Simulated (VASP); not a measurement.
# In16P16F (a cell with a defect) in VASP: further runs, part 3 of 3

VASP 6.6.1.

## Step 4: Single point, PBE

Contents of INCAR:

```
SYSTEM = In16P16F
ALGO     = Normal         ! electronic algorithm
EDIFF    = 1E-6           ! SCF threshold, eV
ENCUT    = 520            ! plane-wave cutoff, eV
GGA      = PE             ! functional
GGA_COMPAT= .FALSE.      
ISIF     = 2              ! what is computed and relaxed
ISMEAR   = -1             ! smearing method
LASPH    = .TRUE.         ! aspherical terms in the spheres
LCHARG   = .FALSE.        ! write CHGCAR
LREAL    = Auto         
LWAVE    = .FALSE.        ! write WAVECAR
NBANDS   = 170            ! bands
NELECT   = 296.0        
NELM     = 120            ! most SCF steps
PREC     = Accurate       ! precision mode
SIGMA    = 0.01           ! smearing width, eV
```

Contents of KPOINTS:

```
k-points
0
G
  1 1 1
  0 0 0
```

Contents of POSCAR:

```
In16P16F
1.0
   -5.9082634700      5.9082634700     -5.9082634700
    5.9082634700      5.9082634700      5.9082634700
    5.9082634700     -5.9082634700     -5.9082634700
In P F
16 16 1
Direct
   -0.0001278718     -0.0002682683      0.0019598821
   -0.0001470821      0.2523096689      0.7493431907
   -0.0001150084      0.5118256854      0.4997176438
   -0.0001401427      0.7500664150      0.2613773079
    0.2381491630     -0.0116497005      0.7379905318
    0.2495306798      0.2523005292      0.4997351616
    0.2524986415      0.5004460304      0.2500889657
    0.2495525136      0.7500825788      0.0019451570
    0.5020988849     -0.0003016961      0.4997248371
    0.4976153340      0.2478161320      0.2470997625
    0.4976254046      0.4974849234     -0.0025152907
    0.5021173336      0.7500664150      0.7493216107
    0.7502399855      0.0026755747      0.2500871039
    0.7473156068      0.2478602228     -0.0024794087
    0.7502145127      0.5004098099      0.7522905880
    0.7616937740      0.7500642993      0.4997182362
   -0.0001067149      0.0065661425      0.7561995200
   -0.0001158547      0.2544071549      0.4997182362
   -0.0000862352      0.4936450473      0.2432683490
   -0.0001130620      0.7500698001      0.0039861120
    0.2563151606      0.0065080036      0.4996963177
    0.2498749434      0.2500756792      0.2497349699
    0.2498597105      0.5000681698     -0.0002944181
    0.2563633981      0.7500848638      0.7561732009
    0.4998801281      0.0000747258      0.2497305693
    0.4955700630      0.2457653602     -0.0046032138
    0.4998761506      0.5000768864      0.7497248595
    0.5042580642      0.7500758087      0.4997023262
    0.7498612786      0.0000674479     -0.0002847706
    0.7498604323      0.2500675550      0.7497306142
    0.7433952501      0.4935646514      0.4996933558
    0.7434114985      0.7500720004      0.2432317054
   -0.0001398888      0.7500690385      0.4997202672
```

Potentials or basis: VASP PAW PBE potentials, release 64 (In_d, P, F).

Started as:

```sh
$ cat potpaw_PBE.64/In_d/POTCAR potpaw_PBE.64/P/POTCAR potpaw_PBE.64/F/POTCAR > POTCAR
$ mpirun -np 1 vasp_gam > vasp.out
```

OUTCAR:

```text
SYSTEM = In16P16F
   EDIFF = 1E-6
   ENCUT = 520
   GGA = PE
   ISIF = 2
   ISMEAR = -1
   LASPH = .TRUE.
   LREAL = Auto
   NELECT = 296.0
   NELM = 120
   PREC = Accurate

 ion  position               nearest neighbor table
   1  1.000  1.000  0.002-  17 2.54  22 2.55  29 2.55  20 2.56
   2  1.000  0.252  0.749-  17 2.54  30 2.55  23 2.55  18 2.56
   3  1.000  0.512  0.500-  33 2.44  31 2.57  24 2.57  19 2.57  18 2.63  16 3.98   5 3.98   4 3.98

   4  1.000  0.750  0.261-  33 2.44  32 2.57  19 2.57  21 2.57  20 2.63  16 3.98   3 3.98   5 3.98
[... 18 lines left out ...]
  20  1.000  0.750  0.004-   8 2.56   1 2.56  15 2.56   4 2.63
  21  0.256  0.007  0.500-   6 2.54   9 2.54   5 2.57   4 2.57
  22  0.250  0.250  0.250-  10 2.55   6 2.55   1 2.55   7 2.55
[... 9 lines left out ...]
  32  0.743  0.750  0.243-  11 2.54  13 2.54   4 2.57  16 2.57
  33  1.000  0.750  0.500-  16 2.44   3 2.44   5 2.44   4 2.44

  LATTYP: Found a body centered cubic cell.
 ALAT       =    11.8165269400

  Lattice vectors:

 A1 = (  -5.9082634700,   5.9082634700,  -5.9082634700)
 A2 = (   5.9082634700,   5.9082634700,   5.9082634700)
 A3 = (   5.9082634700,  -5.9082634700,  -5.9082634700)

Analysis of symmetry for initial positions (statically):
=====================================================================
 Subroutine PRICEL returns:
 Original cell was already a primitive cell.

 Routine SETGRP: Setting up the symmetry group for a
 body centered cubic supercell.

 Subroutine GETGRP returns: Found  1 space group operations
 (whereof  1 operations were pure point group operations)
 out of a pool of 48 trial point group operations.

The static configuration has the point symmetry C_1 .

Analysis of symmetry for dynamics (positions and initial velocities):
=====================================================================
 Subroutine PRICEL returns:
 Original cell was already a primitive cell.

 Routine SETGRP: Setting up the symmetry group for a
 body centered cubic supercell.

 Subroutine GETGRP returns: Found  1 space group operations
 (whereof  1 operations were pure point group operations)
 out of a pool of 48 trial point group operations.

The dynamic configuration has the point symmetry C_1 .

 Subroutine INISYM returns: Found  1 space group operations
 (whereof  1 operations are pure point group operations),
 and found     1 'primitive' translations

----------------------------------------------------------------------------------------

                                     Primitive cell

  volume of cell :     824.9727

  direct lattice vectors                    reciprocal lattice vectors
    -5.908263470  5.908263470 -5.908263470     0.000000000  0.084627235 -0.084627235
     5.908263470  5.908263470  5.908263470     0.084627235  0.084627235  0.000000000
     5.908263470 -5.908263470 -5.908263470     0.084627235  0.000000000 -0.084627235

  length of vectors
    10.233412515 10.233412515 10.233412515     0.119680983  0.119680983  0.119680983

  position of ions in fractional coordinates (direct lattice)
     0.999872128  0.999731732  0.001959882
     0.999852918  0.252309669  0.749343191
     0.999884992  0.511825685  0.499717644
     0.999859857  0.750066415  0.261377308
     0.238149163  0.988350299  0.737990532
     0.249530680  0.252300529  0.499735162
[... 25 lines left out ...]
     0.743411499  0.750072000  0.243231705
     0.999860111  0.750069039  0.499720267
[... 62 lines left out ...]

 Following reciprocal coordinates:
            Coordinates               Weight
  0.000000  0.000000  0.000000      1.000000
   k-points           NKPTS =      1   k-points in BZ     NKDIM =      1   number of bands    NBANDS=    170
   number of dos      NEDOS =    301   number of ions     NIONS =     33
   total plane-waves  NPLWV = 512000
   dimension x,y,z NGX =    80 NGY =   80 NGZ =   80
   dimension x,y,z NGXF=   160 NGYF=  160 NGZF=  160
   ions per type =              16  16   1
   NGX,Y,Z   is equivalent  to a cutoff of  13.00, 13.00, 13.00 a.u.
[... 20 lines left out ...]
   TEBEG  =    0.0;   TEEND  =   0.0 temperature during run
   PSTRESS=    0.0 pullay stress
   NELECT =     296.0000    total number of electrons
   NUPDOWN=      -1.0000    fix difference up-down
   EMIN   =  10.00;   EMAX   =-10.00  energy-range for DOS
   EFERMI =   0.00;   METHOD = LEGACY
   ISMEAR =    -1;   SIGMA  =   0.01  broadening in eV -4-tet -1-fermi 0-gaus
   EFERMI_NEDOS =   21; number of points for ismear=-14 and -15
   IALGO  =     38    algorithm
   IMIX   =      4    mixing-type and parameters
     AMIX     =   0.40;   BMIX     =  1.00
     AMIX_MAG =   1.60;   BMIX_MAG =  1.00
  volume/ion in A,a.u.               =      25.00       168.70
  Fermi-wavevector in a.u.,A,eV,Ry     =   1.163301  2.198321 18.412355  1.353270
  Thomas-Fermi vector in A             =   2.299853
   LORBIT       =      0    0 simple, 1 ext, 2 COOP (PROOUT), +10 PAW based schemes
   GGA     = PE    functional components
   LHFCALC =     F    Hartree Fock is set to
   AEXX    =    0.0000 exact exchange contribution
   IVDW    =     0    specifies the selected vdW correction
   LEPSILON=     F    determine dielectric tensor
   LRPA    =     F    only Hartree local field effects (RPA)
 non-spin polarized calculation
  energy-cutoff  :      520.00
  volume of cell :      824.97
 maximum number of plane-waves:     11077
 NGX is ok and might be reduce to    80
   NGX = 39   NGY = 39   NGZ = 39

 number of electron     295.9999947 magnetization

 Free energy of the ion-electron system (eV)
  ---------------------------------------------------
  ext. energy  EPLUGINS =         0.00000000
  ---------------------------------------------------
  free energy    TOTEN  =      -130.30262309 eV

  energy without entropy =     -130.30262309  energy(sigma->0) =     -130.30262309

 E-fermi :   5.3283     XC(G=0):  -9.2401

 val. band max:        5.0616374340   @ k =   0.0000   0.0000   0.0000
 cond. band min:       5.6550962944   @ k =   0.0000   0.0000   0.0000
 fundamental gap:      0.5934588604
 Fermi energy:         5.3282715630

 k-point     1 :       0.0000    0.0000    0.0000
  band No.  band energies     occupation
      1     -17.6934      2.00000
      2      -9.3727      2.00000
      3      -9.3727      2.00000
      4      -9.3435      2.00000
      5      -9.3216      2.00000
      6      -9.3216      2.00000
[... 152 lines left out ...]
    159       7.9554      0.00000
    160       7.9554      0.00000
 [bands above 160 left out]

------------------------ aborting loop because EDIFF is reached ----------------------------------------

  FORCE on cell =-STRESS in cart. coord.  units (eV):
  Direction    XX          YY          ZZ          XY          YZ          ZX
  --------------------------------------------------------------------------------------
  -------------------------------------------------------------------------------------
  Total       21.5692838     21.5476227     21.5099647      0.0242075     -0.0219656      0.0143491
  in kB       41.8896522     41.8475842     41.7744487      0.0470132     -0.0426594      0.0278673
  external PRESSURE =      41.8372283 kB  Pullay stress =       0.0000000 kB

 VOLUME and BASIS-vectors are now :
 -----------------------------------------------------------------------------
  energy-cutoff  :      520.00
  volume of cell :      824.97
      direct lattice vectors                 reciprocal lattice vectors
    -5.908263470  5.908263470 -5.908263470     0.000000000  0.084627235 -0.084627235
     5.908263470  5.908263470  5.908263470     0.084627235  0.084627235  0.000000000
     5.908263470 -5.908263470 -5.908263470     0.084627235  0.000000000 -0.084627235

 POSITION                                       TOTAL-FORCE (eV/Angst)
 -----------------------------------------------------------------------------------
      0.01075     11.80261     -0.01241        -0.000540      0.004170      0.002596
      0.01063      2.97079     -8.84400         0.001521     -0.001833     -0.001537
      0.06888      5.97912     -5.83605         0.003149      0.001796     -0.001695
      0.06844      8.79474     -3.02013         0.001351     -0.001641     -0.007545
      8.79263      2.88624      0.07214         0.002166     -0.001901     -0.003836
      2.96893      0.01238     -2.93620        -0.002329     -0.000904      0.001545
[... 25 lines left out ...]
      1.47643      7.38682     -1.39772        -0.000530     -0.000075     -0.000374
      1.47665      7.38656     -4.42831        -0.000006     -0.000865     -0.004733
 -----------------------------------------------------------------------------------
    total drift:                                0.032051     -0.006154      0.001376

  FREE ENERGIE OF THE ION-ELECTRON SYSTEM (eV)
  ---------------------------------------------------
  free  energy   TOTEN  =      -130.3026230944 eV

  energy  without entropy=     -130.3026230944  energy(sigma->0) =     -130.30262309
```

Run time: 5.2 min. Hardware: 1 thread of Intel Xeon Platinum 8375C at 2.90GHz (Ice Lake), shared host; peak memory 0.95 GiB.

Results:

| Quantity | Value |
| --- | --- |
| Free energy | -130.3026 eV |
| Largest force | 0.008 eV/Å |

Forces in eV/Å, atoms in the order of the input:
```
In  -0.001  0.004  0.003
In   0.002 -0.002 -0.002
In   0.003  0.002 -0.002
In   0.001 -0.002 -0.008
In   0.002 -0.002 -0.004
In  -0.002 -0.001  0.002
In   0.002 -0.002  0.004
In  -0.004  0.002  0.002
In   0.005 -0.001  0.003
In   0.005  0.001  0.000
In   0.008 -0.001  0.002
In   0.002  0.000  0.004
In  -0.003  0.001 -0.001
In   0.000  0.001  0.000
In  -0.006  0.003  0.004
In   0.004 -0.005 -0.003
P    0.000 -0.001 -0.002
P   -0.001  0.001  0.001
P   -0.002 -0.002 -0.001
P    0.000 -0.001  0.000
P    0.000  0.001 -0.002
P   -0.002  0.001  0.002
P   -0.001  0.001  0.001
P    0.000 -0.001 -0.003
P   -0.001  0.001  0.002
P   -0.002  0.000  0.001
P   -0.001  0.001  0.002
P   -0.002  0.001  0.000
P   -0.001  0.001  0.001
P   -0.002  0.001  0.002
P    0.000 -0.001 -0.003
P   -0.001  0.000  0.000
F    0.000 -0.001 -0.005
```

Levels at points of the mesh, in eV from the Fermi level:
```csv
k point,band 145,band 146,band 147,band 148,band 149,band 150,band 151,band 152
"(0.00, 0.00, 0.00)",-1.05,-0.27,-0.27,-0.27,0.33,1.48,1.48,1.83
```

Caveat: the k points lie up to 0.75 Å⁻¹ apart; the cell carries a net charge on a neutralising background, which shifts energy and pressure; the cell is charged against a uniform background, so pressure and absolute levels hang on convention; spin-orbit coupling is left out, which moves the levels of the heavy elements.

## Step 5: Single point, PBE

Contents of INCAR:

```
  PREC = Accurate
  ENCUT = 520
  EDIFF = 1E-6
  ISMEAR = -1
  SIGMA = 0.01
  LREAL = Auto
  LASPH = True
  NELM = 120
  ALGO = Normal
  ISIF = 2
  LWAVE = False
  LCHARG = True
  GGA = PE
  LELF = True
  LVHAR = True
  NELECT = 296.0
  NBANDS = 170
  GGA_COMPAT = False
```

Contents of KPOINTS:

```
Automatic mesh
0
Gamma
  1 1 1
```

Contents of POSCAR:

```
In16P16F
1.0
   -5.9082634700      5.9082634700     -5.9082634700
    5.9082634700      5.9082634700      5.9082634700
    5.9082634700     -5.9082634700     -5.9082634700
In P F
16 16 1
Direct
   -0.0001183089     -0.0094979684     -0.0080349328
   -0.0001201707      0.2477893898      0.7451752994
   -0.0001217786      0.5049476069      0.5049664788
   -0.0001187320      0.7481076331      0.2545124312
    0.2465538322     -0.0093499554      0.7450825479
    0.2503957394      0.2494848118      0.4963532880
    0.2493091257      0.4986609035      0.2454966688
    0.2406227324      0.7449394433     -0.0139154255
    0.5001297784     -0.0010581789      0.4952044733
    0.4901902250      0.2387039791      0.2358435786
    0.4996327627      0.4986934850     -0.0050435293
    0.5095697772      0.7483941809      0.7455355575
    0.7493673094     -0.0010267822      0.2458395783
    0.7504545155      0.2492342306     -0.0039281424
    0.7591384546      0.5041966248      0.7453417611
    0.7532053238      0.7439761315      0.4984064294
   -0.0001211862      0.0008064975      0.7450817016
   -0.0001165317      0.2500646776      0.4965221194
   -0.0001156854      0.4976006935      0.2505848812
   -0.0001199168      0.7468762222      0.0091236622
    0.2506838951     -0.0003848000      0.4989308644
    0.2457465730      0.2456522136      0.2426158731
    0.2484651383      0.4983350886     -0.0057056528
    0.2638230350      0.7473456494      0.7453843286
    0.4945412497     -0.0074824016      0.2404032940
    0.4967933497      0.2457342174     -0.0085294944
    0.5052192603      0.4978565216      0.7457431481
    0.5029664833      0.7488219715      0.4945608832
    0.7540170682     -0.0002135991     -0.0032502782
    0.7512951179      0.2497496951      0.7457136132
    0.7359326513      0.4834027823      0.4814407845
    0.7490795768      0.7488166400      0.2481264601
   -0.0001210169      0.7352702739      0.7447087494
```

Started as:

```sh
$ cat potpaw_PBE.64/In_d/POTCAR potpaw_PBE.64/P/POTCAR potpaw_PBE.64/F/POTCAR > POTCAR
$ mpirun -np 1 vasp_gam > vasp.out
```

Wall time 5.7 min (1 thread of Intel Xeon Platinum 8375C at 2.90GHz (Ice Lake), shared host); peak memory 0.95 GiB.

The run converged. Its results:

- Free energy: -129.4684 eV
- Largest force: 0.058 eV/Å

Forces in eV/Å, atoms in the order of the input:
```
In  -0.046  0.023  0.026
In  -0.014 -0.018 -0.020
In  -0.027  0.000 -0.004
In   0.002 -0.017 -0.019
In   0.027 -0.037  0.003
In  -0.004  0.013  0.006
In   0.005  0.005 -0.001
In   0.008 -0.002 -0.017
In   0.004  0.009  0.010
In   0.005 -0.008 -0.009
In   0.002  0.010  0.007
In   0.005 -0.009 -0.009
In  -0.004  0.008  0.012
In   0.006  0.003  0.006
In   0.007 -0.014  0.000
In   0.033  0.002 -0.035
P    0.023  0.007  0.007
P    0.020  0.015  0.017
P    0.008  0.000  0.001
P   -0.027  0.032  0.032
P   -0.010  0.017 -0.027
P    0.007 -0.006 -0.013
P    0.016  0.033  0.007
P    0.004 -0.009 -0.014
P   -0.014  0.002 -0.009
P   -0.022  0.019 -0.014
P   -0.015 -0.009  0.002
P   -0.022 -0.014  0.019
P    0.007 -0.015 -0.005
P    0.016  0.007  0.035
P    0.003 -0.014 -0.009
P   -0.010 -0.027  0.018
F    0.009 -0.004 -0.004
```

Levels at points of the mesh, in eV from the Fermi level:
```tsv
k point	band 144	band 145	band 146	band 147	band 148	band 149	band 150	band 151	band 152	band 153
(0.00, 0.00, 0.00)	-1.03	-1.02	-0.30	-0.29	-0.29	0.25	1.47	1.48	1.49	1.85
```

Caveat: the k points lie up to 0.75 Å⁻¹ apart; the cell carries a net charge on a neutralising background, which shifts energy and pressure; the cell is charged against a uniform background, so pressure and absolute levels hang on convention; spin-orbit coupling is left out, which moves the levels of the heavy elements.

## Step 6: Single point, PBE

Contents of INCAR:

```
ALGO = Normal ; EDIFF = 1E-6
ENCUT = 520 ; GGA = PE
GGA_COMPAT = F ; ISIF = 2
ISMEAR = -1 ; LASPH = T
LCHARG = T ; LELF = T
LREAL = Auto ; LVHAR = T
LWAVE = F ; NBANDS = 170
NELECT = 296.0 ; NELM = 120
PREC = Accurate ; SIGMA = 0.01
```

Contents of KPOINTS:

```
k-points
0
Gamma
  1 1 1
```

Contents of POSCAR:

```
In16P16F
1.0
   -5.9082634700      5.9082634700     -5.9082634700
    5.9082634700      5.9082634700      5.9082634700
    5.9082634700     -5.9082634700     -5.9082634700
In P F
16 16 1
Direct
   -0.0001253329      0.0033684178     -0.0016839127
   -0.0001468283      0.2628322193      0.7486779360
   -0.0001157701      0.5010499303      0.5103890535
   -0.0001508057      0.7508030951      0.2508959710
    0.2495159546      0.0032770204      0.7486230975
    0.2525258069      0.2515066411      0.4990859861
    0.2495390579      0.5011593533      0.2509434468
    0.2380981327      0.7393306040     -0.0131051197
    0.4976650948     -0.0011555003      0.4960859506
    0.4975756438      0.2484712314      0.2463960024
    0.5020733275      0.5010666019     -0.0016989764
    0.5021449221      0.7507518956      0.7486833521
    0.7472472280     -0.0011127635      0.2464155513
    0.7502701128      0.2515418460      0.0013098603
    0.7616625465      0.5011117082      0.7486370610
    0.7503097183      0.7536848217      0.4990302167
   -0.0000854735      0.0054360304      0.7486706580
   -0.0001147545      0.2446079135      0.4922197554
   -0.0000981676      0.5011809333      0.2530279849
   -0.0001322724      0.7575814827      0.0051114004
    0.2498987236      0.0011144561      0.4986598880
    0.2498589488      0.2511399513      0.2486953243
    0.2563097444      0.5010915669      0.0051330649
    0.2563404641      0.7575109882      0.7486452699
    0.4955021073     -0.0032490088      0.2443259356
    0.4998439922      0.2510590476     -0.0013558976
    0.5042660191      0.5011299877      0.7487153412
    0.4999581544      0.7511035218      0.4987000013
    0.7498779502      0.0011535538     -0.0013269550
    0.7434087058      0.2446548816      0.7486797132
    0.7434105676      0.5010422292      0.4921459604
    0.7498315745      0.7511130847      0.2486421784
   -0.0001315107      0.5010906360      0.7486733661
```

Potentials or basis: VASP PAW PBE potentials, release 64 (In_d, P, F).

Started as:

```sh
$ cat potpaw_PBE.64/In_d/POTCAR potpaw_PBE.64/P/POTCAR potpaw_PBE.64/F/POTCAR > POTCAR
$ mpirun -np 1 vasp_gam > vasp.out
```

It took 5.4 min on 1 thread of Intel Xeon Platinum 8375C at 2.90GHz (Ice Lake), shared host; peak memory 0.95 GiB.

The run converged. Its results:

- Free energy: -130.3030 eV
- Largest force: 0.018 eV/Å

Forces in eV/Å, atoms in the order of the input:
```
In  -0.006 -0.006 -0.007
In  -0.002 -0.010 -0.012
In  -0.009  0.008  0.007
In  -0.017 -0.002  0.004
In   0.002 -0.002 -0.006
In   0.008  0.006  0.001
In   0.001 -0.001  0.003
In   0.002  0.000 -0.016
In   0.001  0.003  0.001
In  -0.004  0.003  0.008
In  -0.001  0.004  0.000
In  -0.005  0.008  0.004
In   0.008 -0.001  0.005
In   0.002  0.005 -0.001
In   0.002 -0.014  0.002
In   0.003 -0.005  0.000
P    0.001 -0.001 -0.001
P   -0.003  0.000  0.001
P   -0.001  0.001  0.002
P    0.005  0.001  0.001
P    0.000 -0.001 -0.001
P    0.001 -0.001 -0.001
P    0.001  0.002 -0.002
P    0.002  0.004  0.002
P    0.001  0.000  0.001
P    0.001  0.000  0.000
P    0.001  0.001  0.000
P    0.001 -0.001  0.001
P    0.001 -0.001 -0.001
P    0.000 -0.002  0.001
P    0.001  0.003  0.004
P    0.000 -0.001 -0.001
F    0.001 -0.002 -0.001
```

Levels at points of the mesh, in eV from the Fermi level:
```
           k point  band 146  band 147  band 148  band 149  band 150  band 151
(0.00, 0.00, 0.00)     -0.27     -0.27     -0.27      0.33      1.48      1.48
```

Caveat: the k points lie up to 0.75 Å⁻¹ apart; the cell carries a net charge on a neutralising background, which shifts energy and pressure; the cell is charged against a uniform background, so pressure and absolute levels hang on convention; spin-orbit coupling is left out, which moves the levels of the heavy elements.
